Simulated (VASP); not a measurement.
# PbSe (Fm-3m) in VASP: settings compared, part 2 of 2

VASP 6.6.1. Earlier steps stand in the parts before.

### Step 4. Single point, B3LYP5

This run uses another cell than the first one, of 29.82 Å³/atom.

The input, POSCAR:

```
PbSe
1.0
    0.0000000000      3.1009263293      3.1009263293
    3.1009263293      0.0000000000      3.1009263293
    3.1009263293      3.1009263293      0.0000000000
Pb Se
1 1
Direct
    0.0000000000      0.0000000000      0.0000000000
    0.5000000000      0.5000000000      0.5000000000
```

The input, INCAR.step1:

```
  PREC = Accurate
  ENCUT = 520
  EDIFF = 1E-5
  ISMEAR = -1
  SIGMA = 0.05
  LREAL = False
  LASPH = True
  NELM = 80
  ALGO = Normal
  ISIF = 2
  LWAVE = True
  NBANDS = 17
  GGA = PE
```

The input, INCAR.step2:

```
  PREC = Accurate
  ENCUT = 520
  EDIFF = 1E-6
  ISMEAR = -1
  SIGMA = 0.05
  LREAL = False
  LASPH = True
  NELM = 80
  ALGO = Normal
  ISIF = 2
  LWAVE = False
  LCHARG = True
  GGA = B5
  LHFCALC = True
  AEXX = 0.2
  AGGAX = 0.72
  AGGAC = 0.81
  ALDAC = 0.19
  PRECFOCK = Normal
  LELF = True
  LVHAR = True
  NBANDS = 17
  ISTART = 1
```

The input, KPOINTS:

```
Automatic mesh
0
Gamma
  4 4 4
```

Launch:

```
> cat potpaw_PBE.64/Pb_d/POTCAR potpaw_PBE.64/Se/POTCAR > POTCAR
> cp INCAR.step1 INCAR
> mpirun -np 1 vasp_std > vasp.out
> cp INCAR.step2 INCAR
> mpirun -np 1 vasp_std > vasp.out
```

Run time: 28 min. Hardware: 1 thread of AMD EPYC 7R43 (Zen 3), shared host; peak memory 0.18 GiB.

The run converged. Its results:

| Property | Result |
| --- | --- |
| Free energy | -9.2802 eV |
| Pressure | 2.3 GPa |
| Band gap on the k mesh | 1.38 eV |

Levels at points of the mesh, in eV from the valence-band top:
```csv
k point,band 7,band 8,band 9,band 10,band 11,band 12,band 13,band 14
"(0.00, 0.00, 0.00)",-6.77,-1.92,-1.92,-1.92,5.76,5.76,5.76,7.93
"(0.50, 0.00, 0.00)",-9.31,-1.49,-1.49,0.00,1.38,2.73,2.73,10.03
"(0.50, 0.50, 0.00)",-7.88,-5.07,-3.30,-3.30,5.12,6.67,6.67,7.19
```

Caveat: the k points lie up to 0.44 Å⁻¹ apart; the PAW data sets were made with another functional, which shifts forces and pressure a little; spin-orbit coupling is left out, which moves the levels of the heavy elements. A k mesh can miss the band edges.

### Step 5. Single point, B3LYP5

This run uses another cell than the first one, of 30.39 Å³/atom.

The input, POSCAR:

```
PbSe
1.0
    0.0000000000      3.1206779849      3.1206779849
    3.1206779849      0.0000000000      3.1206779849
    3.1206779849      3.1206779849      0.0000000000
Pb Se
1 1
Direct
    0.0000000000      0.0000000000      0.0000000000
    0.5000000000      0.5000000000      0.5000000000
```

The input, INCAR.step1:

```
PREC = Accurate
ENCUT = 520
EDIFF = 1E-5
ISMEAR = -1
SIGMA = 0.05
LREAL = False
LASPH = True
NELM = 100
ALGO = Normal
ISIF = 2
LWAVE = True
LCHARG = False
GGA = PE
NBANDS = 17
```

The input, INCAR.step2:

```
PREC = Accurate
ENCUT = 520
EDIFF = 1E-6
ISMEAR = -1
SIGMA = 0.05
LREAL = False
LASPH = True
NELM = 100
ALGO = Normal
ISIF = 2
LWAVE = False
LCHARG = False
GGA = B5
LHFCALC = True
AEXX = 0.2
AGGAX = 0.72
AGGAC = 0.81
ALDAC = 0.19
PRECFOCK = Normal
ISTART = 1
NBANDS = 17
```

KPOINTS is that of step 4.

Launch:

```
> cat potpaw_PBE.64/Pb_d/POTCAR potpaw_PBE.64/Se/POTCAR > POTCAR
> cp INCAR.step1 INCAR
> mpirun -np 1 vasp_std > vasp.out
> cp INCAR.step2 INCAR
> mpirun -np 1 vasp_std > vasp.out
```

Run time: 24 min. Hardware: 1 thread of AMD EPYC 7R43 (Zen 3), shared host; peak memory 0.19 GiB.

Results (log left out):

| Item | Value |
| --- | --- |
| Free energy | -9.2929 eV |
| Pressure | 1.3 GPa |
| Band gap on the k mesh | 1.44 eV |

Levels at points of the mesh, in eV from the valence-band top:
```csv
k point,band 6,band 7,band 8,band 9,band 10,band 11,band 12,band 13,band 14,band 15
"(0.00, 0.00, 0.00)",-14.25,-6.79,-1.82,-1.82,-1.82,5.73,5.73,5.73,7.98,7.98
"(0.50, 0.00, 0.00)",-13.24,-9.19,-1.40,-1.40,0.00,1.44,2.78,2.78,10.02,11.52
"(0.50, 0.50, 0.00)",-12.93,-7.84,-4.90,-3.16,-3.16,5.21,6.61,6.61,7.12,12.66
```

Caveat: the k points lie up to 0.44 Å⁻¹ apart; the PAW data sets were made with another functional, which shifts forces and pressure a little; spin-orbit coupling is left out, which moves the levels of the heavy elements. A k mesh can miss the band edges.

### Step 6. Single point, B3LYP

This run uses another cell than the first one, of 26.95 Å³/atom.

The input, POSCAR:

```
PbSe
1.0
    0.0000000000      2.9981702236      2.9981702236
    2.9981702236      0.0000000000      2.9981702236
    2.9981702236      2.9981702236      0.0000000000
Pb Se
1 1
Direct
    0.0000000000      0.0000000000      0.0000000000
    0.5000000000      0.5000000000      0.5000000000
```

The input, INCAR.step1:

```
SYSTEM = PbSe
PREC = Accurate ; ENCUT = 520
EDIFF = 1E-5 ; ISMEAR = -1
SIGMA = 0.05 ; LREAL = .FALSE.
LASPH = .TRUE. ; NELM = 100
ALGO = Normal ; ISIF = 2
LWAVE = .TRUE. ; LCHARG = .FALSE.
GGA = PE ; NBANDS = 17
```

The input, INCAR.step2:

```
SYSTEM = PbSe
PREC = Accurate ; ENCUT = 520
EDIFF = 1E-6 ; ISMEAR = -1
SIGMA = 0.05 ; LREAL = .FALSE.
LASPH = .TRUE. ; NELM = 100
ALGO = Normal ; ISIF = 2
LWAVE = .FALSE. ; LCHARG = .FALSE.
GGA = B3 ; LHFCALC = .TRUE.
AEXX = 0.2 ; AGGAX = 0.72
AGGAC = 0.81 ; ALDAC = 0.19
PRECFOCK = Normal ; ISTART = 1
NBANDS = 17
```

The input, KPOINTS:

```
regular mesh
0
G
  4 4 4
  0 0 0
```

Potentials or basis: VASP PAW PBE potentials, release 64 (Pb_d, Se).

Launch:

```
> cat potpaw_PBE.64/Pb_d/POTCAR potpaw_PBE.64/Se/POTCAR > POTCAR
> cp INCAR.step1 INCAR
> mpirun -np 1 vasp_std > vasp.out
> cp INCAR.step2 INCAR
> mpirun -np 1 vasp_std > vasp.out
```

Wall time 8.1 min (1 thread of Intel Xeon Platinum 8259CL at 2.50GHz (Skylake/Cascade Lake), shared host); peak memory 0.18 GiB.

It converged, with:

```
Free energy            : -9.1169 eV
Pressure               : 9.0 GPa
Band gap on the k mesh : 1.03 eV
```

Levels at points of the mesh, in eV from the valence-band top:
```tsv
k point	band 7	band 8	band 9	band 10	band 11	band 12	band 13	band 14
(0.00, 0.00, 0.00)	-6.70	-2.54	-2.54	-2.54	5.89	5.89	5.89	7.60
(0.50, 0.00, 0.00)	-10.05	-2.03	-2.03	0.00	1.03	2.39	2.39	10.07
(0.50, 0.50, 0.00)	-8.18	-6.10	-4.10	-4.10	4.58	6.98	6.98	7.55
```

Caveat: the k points lie up to 0.45 Å⁻¹ apart; the PAW data sets were made with another functional, which shifts forces and pressure a little; spin-orbit coupling is left out, which moves the levels of the heavy elements. A k mesh can miss the band edges.

### Step 7. The runs side by side

```tsv
level	cell	gap on the mesh (eV)	pressure (GPa)
B3LYP5	a = 4.328 Å, angles 60.0°, 2 atoms	1.26	4.6
B3LYP5	a = 4.357 Å, angles 60.0°, 2 atoms	1.32	3.4
B3LYP5	a = 4.385 Å, angles 60.0°, 2 atoms	1.38	2.3
B3LYP5	a = 4.413 Å, angles 60.0°, 2 atoms	1.44	1.3
B3LYP	a = 4.240 Å, angles 60.0°, 2 atoms	1.03	9.0
```

Alike in all rows: task single point; potentials or basis VASP PAW PBE potentials, release 64 (Pb_d, Se); no spin polarisation; k mesh 4 × 4 × 4; cutoff (eV) 520; smearing fermi-dirac 0.05 eV.

Caveats: all runs use coarse meshes; the PAW data sets were made with another functional, which shifts forces and pressure a little; spin-orbit coupling is left out, which moves the levels of the heavy elements.

Total energies depend on the potentials used, so only differences within one code and one set of settings carry meaning.
